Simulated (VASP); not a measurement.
Runs of VASP 6.6.1 on Ta2N. The structure is that of space group P-3m1 (No. 164), or close to it. The cells are those of the table. 

```csv
potentials or basis,cell,cutoff (eV),gap on the mesh (eV),pressure (GPa),largest force (eV/Å)
"VASP PAW PBE potentials, release 64 (Ta_pv, N)","a = 3.267, b = 3.267, c = 4.539 Å, angles 90.0, 90.0, 120.0°, 3 atoms",520,none,-13.4,1.04
"VASP PAW PBE potentials, release 64 (Ta_sv_GW, N)","a = 3.117, b = 3.117, c = 4.329 Å, angles 90.0, 90.0, 120.0°, 3 atoms",700,none,31.6,0.42
"VASP PAW PBE potentials, release 64 (Ta_pv, N)","a = 3.037, b = 3.037, c = 5.055 Å, angles 90.0, 90.0, 120.0°, 3 atoms",520,none,-4.9,0.35
"VASP PAW PBE potentials, release 64 (Ta_pv, N)","a = 3.162, b = 3.162, c = 4.665 Å, angles 90.0, 90.0, 120.0°, 3 atoms",520,none,(b),0.49
"VASP PAW PBE potentials, release 64 (Ta_pv, N)","a = 3.202, b = 3.202, c = 4.725 Å, angles 90.0, 90.0, 120.0°, 3 atoms",520,none,-14.5,0.67
"VASP PAW PBE potentials, release 64 (Ta_pv, N)","a = 3.107, b = 3.107, c = 5.018 Å, angles 90.0, 90.0, 120.0°, 3 atoms",520,none,-15.1,0.10
"VASP PAW PBE potentials, release 64 (Ta_pv, N)","a = 3.172, b = 3.172, c = 4.542 Å, angles 90.0, 90.0, 120.0°, 3 atoms",520,none,1.6,0.60
"VASP PAW PBE potentials, release 64 (Ta_pv, N)","a = 3.193, b = 3.193, c = 4.572 Å, angles 90.0, 90.0, 120.0°, 3 atoms",520,none,-4.2,0.69
"VASP PAW PBE potentials, release 64 (Ta_pv, N)","a = 3.068, b = 3.068, c = 4.955 Å, angles 90.0, 90.0, 120.0°, 3 atoms",520,none,-5.1,0.16
"VASP PAW PBE potentials, release 64 (Ta_pv, N)","a = 3.109, b = 3.109, c = 4.728 Å, angles 90.0, 90.0, 120.0°, 3 atoms",520,none,(a),0.16
"VASP PAW PBE potentials, release 64 (Ta_pv, N)","a = 3.141, b = 3.141, c = 4.634 Å, angles 90.0, 90.0, 120.0°, 3 atoms",520,none,1.1,0.38
"VASP PAW PBE potentials, release 64 (Ta_pv, N)","a = 3.099, b = 3.099, c = 4.856 Å, angles 90.0, 90.0, 120.0°, 3 atoms",520,none,-5.2,0.06
```

Alike in all rows: task single point; level PBEsol; no spin polarisation; k mesh 18 × 18 × 10; smearing gaussian 0.15 eV.

Problem. Fill in the values left out.

Solution. (a) 0.8; (b) -4.7.

Caveats: the PAW data sets were made with another functional, which shifts forces and pressure a little; spin-orbit coupling is left out, which moves the levels of the heavy elements; the stress differs along the axes, from -23 to 5 GPa (at least some runs); the stress differs along the axes, from 19 to 56 GPa (at least some runs); the stress differs along the axes, from -13 to -1 GPa (at least some runs); the stress differs along the axes, from -9 to 5 GPa (at least some runs); the stress differs along the axes, from -19 to -6 GPa (at least some runs).

A k mesh can miss the band edges, and the runs leave out spin-orbit coupling on Ta.

A gap of «none» marks levels without a gap at the run's occupations.

The runs don't all hold the same shells in valence.

Time and hardware: 12 timed runs behind this (PBEsol single point; inputs of 3 atoms) needed 66 s to 7 min of wall time each (median 99 s), on one MPI rank of various AMD EPYC and Intel Xeon processors. Launch command: `mpirun -np 1 vasp_std > vasp.out`. The hosts were shared with other jobs.
